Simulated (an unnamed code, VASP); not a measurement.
One calculation of Bi, two programs

```
Bi
1.0
     3.19558    0.00000    0.00000
     0.00000    3.19558    0.00000
     0.00000    0.00000    3.19558
Bi
1
Cartesian
  0.0000 0.0000 0.0000
```

Alike in both runs: task single point; functional LDA; k mesh 10 × 10 × 10; occupations fermi-dirac, width 0.1 eV; non-collinear spin, spin-orbit coupling.

```csv
,VASP,unnamed code
version,VASP 6.6.1,unnamed code
potentials or method,"VASP PAW LDA potentials, release 64 (Bi_d), cutoff 520 eV","plane waves (420 eV) with PAW, fully relativistic with spin-orbit coupling"
valence electrons in the cell,15,15
```

|  | VASP | unnamed code | unnamed code less VASP |
| --- | --- | --- | --- |
| net moment per atom (μB) | 0.00 | 0.00 | 0.000 |

LDA's correlation is that of Perdew and Zunger in VASP and of Perdew and Wang (1992) in the unnamed code.
